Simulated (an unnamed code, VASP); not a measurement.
# Ta4H3 in VASP and in the unnamed code

```
Ta H
1.0
     4.08709    0.00000    0.00000
     0.00000    4.08709    0.00000
     0.00000    0.00000    4.95565
Ta H
4 3
Direct
  0.25456 0.25456 0.25801
  0.74544 0.74544 0.25801
  0.74544 0.25456 0.74199
  0.25456 0.74544 0.74199
  0.00000 0.00000 0.00000
  0.00000 0.00000 0.50000
  0.50000 0.50000 0.00000
```

Change from the starting cell: species swapped into the Ti4H3 type (P-42m, No. 111).

Alike in both runs: task single point; functional PBE; k mesh 4 × 4 × 4; occupations gaussian, width 0.1 eV; no spin polarisation.

```csv
,VASP,unnamed code
version,VASP 6.6.1,unnamed code
potentials or method,"VASP PAW PBE potentials, release 64 (Ta_pv, H)","scalar-relativistic, plane waves, PAW"
plane-wave cutoff (eV),500,420
valence electrons in the cell,47,55
```

The unnamed code gave:

```
gap on the k mesh at the Fermi level (eV)                     : none
pressure (GPa)                                                : 0.1
traceless stress, the component that is largest in VASP (GPa) : 0.54
rms of the force components (eV/Å)                            : 0.008
```

Problem. Estimate VASP's values.

Solution. gap on the k mesh at the Fermi level (eV): none; pressure (GPa): 0.2; traceless stress, the component that is largest in VASP (GPa): 0.59; rms of the force components (eV/Å): 0.011.

Atom by atom the forces differ by 0.005 eV/Å (rms over components). A gap of «none» marks a metal or a gap that the smearing closes. VASP's potentials hold 47 valence electrons a cell and the unnamed code's 55, so a difference there can come from the potentials and not from the codes.

The k mesh is coarse, so the values compare programs but aren't converged. Neither program's run includes spin-orbit coupling.

Time and hardware:

|  | VASP | unnamed code |
| --- | --- | --- |
| wall time | not given | 2.7 s |
| run on | 1 core | 1 thread |
| processor | Intel Xeon 8259CL | Intel Xeon Platinum 8488C (Sapphire Rapids) |
| launch command | `mpirun -np 1 vasp_std > vasp.out` | `dft run input.yaml --threads 1 --pin off --max-ram 2560MiB --backend cpu --events-out ev --progress --plain --runs-dir out` |

Each run was timed once on a shared host, so it is rough. A run may also have computed things that aren't shown. The unnamed code was a development build.
